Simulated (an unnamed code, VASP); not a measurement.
KTaO3 in VASP and in the unnamed code

The input INCAR:

```
  PREC = Accurate
  ENCUT = 700
  EDIFF = 1E-6
  ISMEAR = 0
  SIGMA = 0.05
  LREAL = F
  LASPH = T
  NELM = 120
  ALGO = Normal
  ISIF = 2
  LWAVE = F
  LCHARG = F
  GGA = PS
  NBANDS = 28
  GGA_COMPAT = F
```

Contents of KPOINTS:

```
regular mesh
0
Gamma
  8 8 8
```

File POSCAR:

```
KTaO3
1.0
    3.8451567180      0.0000000000      0.0000000000
    0.0000000000      3.8451567180      0.0000000000
    0.0000000000      0.0000000000      4.1669963353
K Ta O
1 1 3
Direct
    0.5000000000      0.5000000000      0.5000000000
    0.0000000000      0.0000000000      0.0000000000
    0.5000000000      0.0000000000      0.0000000000
    0.0000000000      0.5000000000      0.0000000000
    0.0000000000      0.0000000000      0.5000000000
```

Input for the unnamed code:

```yaml
crystal:
  lattice:
    - [3.845156718, 0.0, 0.0]
    - [0.0, 3.845156718, 0.0]
    - [0.0, 0.0, 4.1669963353]
  atoms:
    - { symbol: K, position: [0.5, 0.5, 0.5] }
    - { symbol: Ta, position: [0.0, 0.0, 0.0] }
    - { symbol: O, position: [0.5, 0.0, 0.0] }
    - { symbol: O, position: [0.0, 0.5, 0.0] }
    - { symbol: O, position: [0.0, 0.0, 0.5] }
basis:
  ecutwfc: 520.0
kpoints:
  mp_grid: { grid: [8, 8, 8] }
hamiltonian:
  xc: pbesol
  pseudopotentials: { kind: paw }
scf:
  occupations: { method: gaussian, width: 0.05 }
output:
  forces: true
  stress: true
  eigenvalues: true
```

Alike in both runs: task single point; functional PBEsol; k mesh 8 × 8 × 8; occupations gaussian, width 0.05 eV; no spin polarisation.

```csv
,VASP,unnamed code
version,VASP 6.6.1,unnamed code
potentials or method,"VASP PAW PBE potentials, release 64 (K_sv, Ta_sv_GW, O)","scalar-relativistic, plane waves, PAW"
plane-wave cutoff (eV),700,520
valence electrons in the cell,40,40
```

VASP gave:

| Property | Result |
| --- | --- |
| gap on the k mesh at the Fermi level (eV) | 2.08 |
| least direct gap on the mesh (eV) | 2.58 |
| pressure (GPa) | 8.8 |
| traceless stress, the component that is largest in VASP (GPa) | -20.74 |

**Question.** Estimate the unnamed code's values.

**Answer.** gap on the k mesh at the Fermi level (eV): 2.09; least direct gap on the mesh (eV): 2.59; pressure (GPa): 8.4; traceless stress, the component that is largest in VASP (GPa): -20.50.

VASP's potentials were made for PBE, not for PBEsol.

Neither program's run includes spin-orbit coupling.

Time and hardware:

- unnamed code: 16 s of wall time on 1 thread of an Arm Neoverse N1, started by `dft run input.yaml --threads 1 --pin off --max-ram 2048MiB --backend cpu --events-out ev --progress --plain --runs-dir out`.

Each time is that of a single run on a host shared with other jobs, which can slow it. A time includes anything else that the run computed. The unnamed code was a development build. These times show the scale of the cost.
